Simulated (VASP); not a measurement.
# Ge in VASP: single point with PBE+D4

Aim: the single point of Ge with PBE+D4.

All numbers are computed with VASP 6.6.1; they aren't measurements. Logs are shortened: lines on timing, memory, paths and dates and some standing lists are left out, and cuts for length are marked.

### Step 1. The cell of the first run

The cell holds a slab with vacuum, 2 atoms: a = 3.943 Å, b = 3.943 Å, c = 24.080 Å, α = 90.00°, β = 90.00°, γ = 120.00°.

### Step 2. Single point, PBE+D4

INCAR reads:

```
  PREC = Accurate
  ENCUT = 410
  EDIFF = 1E-6
  ISMEAR = 0
  SIGMA = 0.04
  LREAL = False
  LASPH = True
  NELM = 120
  ALGO = Normal
  ISIF = 2
  LWAVE = False
  LCHARG = False
  LDIPOL = True
  IDIPOL = 3
  DIPOL = 0.5 0.5 0.666
  GGA = PE
  IVDW = 13
  NBANDS = 21
  GGA_COMPAT = False
  NELMDL = -8
```

KPOINTS reads:

```
regular mesh
0
Gamma
  12 12 1
```

POSCAR reads:

```
Ge
1.0
    3.9426356302      0.0000000000      0.0000000000
   -1.9713178151      3.4144226137      0.0000000000
    0.0000000000      0.0000000000     24.0800000000
Ge
2
Direct
    0.3333333333      0.6666666667      0.6507088492
    0.0000000000      0.0000000000      0.6805017376
```

Potentials or basis: VASP PAW PBE potentials, release 64 (Ge_d).

Command:

```console
cat potpaw_PBE.64/Ge_d/POTCAR > POTCAR
mpirun -np 1 vasp_std > vasp.out
```

OUTCAR:

```text
PREC = Accurate
   ENCUT = 410
   EDIFF = 1E-6
   ISMEAR = 0
   LREAL = False
   LASPH = True
   NELM = 120
   ISIF = 2
   GGA = PE
   IVDW = 13
   NELMDL = -8

 ion  position               nearest neighbor table
   1  0.333  0.667  0.651-   2 2.39   2 2.39   2 2.39
   2  0.000  0.000  0.681-   1 2.39   1 2.39   1 2.39

  LATTYP: Found a hexagonal cell.
 ALAT       =     3.9426356302
 C/A-ratio  =     6.1075895057

  Lattice vectors:

 A1 = (   3.9426356302,   0.0000000000,   0.0000000000)
 A2 = (  -1.9713178151,   3.4144226137,   0.0000000000)
 A3 = (   0.0000000000,   0.0000000000,  24.0800000000)

Analysis of symmetry for initial positions (statically):
=====================================================================
 Subroutine PRICEL returns:
 Original cell was already a primitive cell.

 Routine SETGRP: Setting up the symmetry group for a
 hexagonal supercell.

 Subroutine GETGRP returns: Found 12 space group operations
 (whereof  6 operations were pure point group operations)
 out of a pool of 24 trial point group operations.

The static configuration has the point symmetry C_3v.
 The point group associated with its full space group is D_3d.

Analysis of symmetry for dynamics (positions and initial velocities):
=====================================================================
 Subroutine PRICEL returns:
 Original cell was already a primitive cell.

 Routine SETGRP: Setting up the symmetry group for a
 hexagonal supercell.

 Subroutine GETGRP returns: Found 12 space group operations
 (whereof  6 operations were pure point group operations)
 out of a pool of 24 trial point group operations.

The dynamic configuration has the point symmetry C_3v.
 The point group associated with its full space group is D_3d.

 Subroutine INISYM returns: Found 12 space group operations
 (whereof  6 operations are pure point group operations),
 and found     1 'primitive' translations

----------------------------------------------------------------------------------------

                                     Primitive cell

  volume of cell :     324.1607

  direct lattice vectors                    reciprocal lattice vectors
     3.942635630  0.000000000  0.000000000     0.253637438  0.146437643  0.000000000
    -1.971317815  3.414422614  0.000000000     0.000000000  0.292875286  0.000000000
     0.000000000  0.000000000 24.080000000     0.000000000  0.000000000  0.041528239

  length of vectors
[... 81 lines left out ...]
   NFREE  =      0    steps in history (QN), initial steepest desc. (CG)
   ISIF   =      2    stress and relaxation
   ISYM   =      2    0-nonsym 1-usesym 2-fastsym
   POTIM  = 0.5000    time-step for ionic-motion
   TEBEG  =    0.0;   TEEND  =   0.0 temperature during run
   PSTRESS=    0.0 pullay stress
   NELECT =      28.0000    total number of electrons
   NUPDOWN=      -1.0000    fix difference up-down
   EMIN   =  10.00;   EMAX   =-10.00  energy-range for DOS
   EFERMI =   0.00;   METHOD = LEGACY
   ISMEAR =     0;   SIGMA  =   0.04  broadening in eV -4-tet -1-fermi 0-gaus
   EFERMI_NEDOS =   21; number of points for ismear=-14 and -15
   IALGO  =     38    algorithm
   IMIX   =      4    mixing-type and parameters
     AMIX     =   0.40;   BMIX     =  1.00
     AMIX_MAG =   1.60;   BMIX_MAG =  1.00
  volume/ion in A,a.u.               =     162.08      1093.77
  Fermi-wavevector in a.u.,A,eV,Ry     =   0.723670  1.367538  7.125352  0.523699
  Thomas-Fermi vector in A             =   1.813946
   LORBIT       =      0    0 simple, 1 ext, 2 COOP (PROOUT), +10 PAW based schemes
   GGA     = PE    functional components
   LHFCALC =     F    Hartree Fock is set to
   AEXX    =    0.0000 exact exchange contribution
   IVDW    =    13    specifies the selected vdW correction
   LEPSILON=     F    determine dielectric tensor
   LRPA    =     F    only Hartree local field effects (RPA)
 non-spin polarized calculation
 Gauss-broadening in eV      SIGMA  =   0.04
  energy-cutoff  :      410.00
  volume of cell :      324.16
 maximum number of plane-waves:      6223
 NGX is ok and might be reduce to    28

 dipolmoment           0.000000      0.000000      0.000000 electrons x Angstroem

 number of electron      28.0000014 magnetization

 dipolmoment           0.000000      0.000000     -0.000000 electrons x Angstroem

 Free energy of the ion-electron system (eV)
  ---------------------------------------------------
  ext. energy  EPLUGINS =         0.00000000
  ---------------------------------------------------
  free energy    TOTEN  =        -8.04055736 eV

  energy without entropy =       -8.03993048  energy(sigma->0) =       -8.04024392

 E-fermi :  -3.1909     XC(G=0):  -1.9422

 val. band max:       -3.1908729545   @ k =   0.3333   0.3333   0.0000
 cond. band min:      -3.1908720660   @ k =   0.3333   0.3333   0.0000
 fundamental gap:      0.0000008884
 Fermi energy:        -3.1908725103

 k-point     1 :       0.0000    0.0000    0.0000
  band No.  band energies     occupation
      1     -27.6215      2.00000
      2     -27.6215      2.00000
      3     -27.5575      2.00000
      4     -27.5575      2.00000
      5     -27.5421      2.00000
      6     -27.4850      2.00000
[... 445 lines left out ...]
     20       3.9301      0.00000
     21       4.0970      0.00000

------------------------ aborting loop because EDIFF is reached ----------------------------------------

 vacuum level on the upper side and lower side of the slab       (xc-potential included)        -0.009        -0.009

  DFT-D4 for vdW energy calculation

  Edisp (eV):   -0.37695

  FORCE on cell =-STRESS in cart. coord.  units (eV):
  Direction    XX          YY          ZZ          XY          YZ          ZX
  --------------------------------------------------------------------------------------
  -------------------------------------------------------------------------------------
  Total       0.96297     0.96297    -0.12154     0.00000    -0.00000     0.00000
  in kB       4.75950     4.75950    -0.60070     0.00000    -0.00000     0.00000
  external pressure =        2.97 kB  Pullay stress =        0.00 kB

 VOLUME and BASIS-vectors are now :
 -----------------------------------------------------------------------------
  energy-cutoff  :      410.00
  volume of cell :      324.16
      direct lattice vectors                 reciprocal lattice vectors
     3.942635630  0.000000000  0.000000000     0.253637438  0.146437643  0.000000000
    -1.971317815  3.414422614  0.000000000     0.000000000  0.292875286  0.000000000
     0.000000000  0.000000000 24.080000000     0.000000000  0.000000000  0.041528239

 POSITION                                       TOTAL-FORCE (eV/Angst)
 -----------------------------------------------------------------------------------
     -0.00000      2.27628     15.66907        -0.000000      0.000000      0.014015
      0.00000      0.00000     16.38648         0.000000     -0.000000     -0.014015
 -----------------------------------------------------------------------------------
    total drift:                               -0.000001     -0.000001     -0.000164

  FREE ENERGIE OF THE ION-ELECTRON SYSTEM (eV)
  ---------------------------------------------------
  free  energy   TOTEN  =        -8.4175106284 eV

  energy  without entropy=       -8.4168837511  energy(sigma->0) =       -8.41719719

 vacuum level on the upper side and lower side of the slab         1.252         1.252
```

Run time: 2.4 min. Hardware: 1 thread of Intel Xeon (Emerald Rapids), shared host; peak memory 0.37 GiB.

Results:

```yaml
Free_energy: -8.4175 eV
Largest_force: 0.014 eV/Å
Band_gap_on_the_k_mesh: zero (filled and empty bands touch)
Dispersion_energy_per_atom: -0.188 eV
```

Forces in eV/Å, atoms in the order of the input:
```
Ge   0.000  0.000  0.014
Ge   0.000  0.000 -0.014
```

Levels at points of the mesh, in eV from the Fermi level:
| k point | band 10 | band 11 | band 12 | band 13 | band 14 | band 15 | band 16 | band 17 | band 18 | band 19 |
| --- | --- | --- | --- | --- | --- | --- | --- | --- | --- | --- |
| (0.00, 0.00, 0.00) | -24.11 | -11.47 | -3.60 | -0.24 | -0.24 | 1.13 | 2.21 | 4.15 | 4.15 | 4.22 |
| (0.50, 0.00, 0.00) | -24.05 | -9.28 | -7.41 | -1.90 | -1.20 | 0.68 | 1.90 | 5.47 | 6.42 | 7.15 |
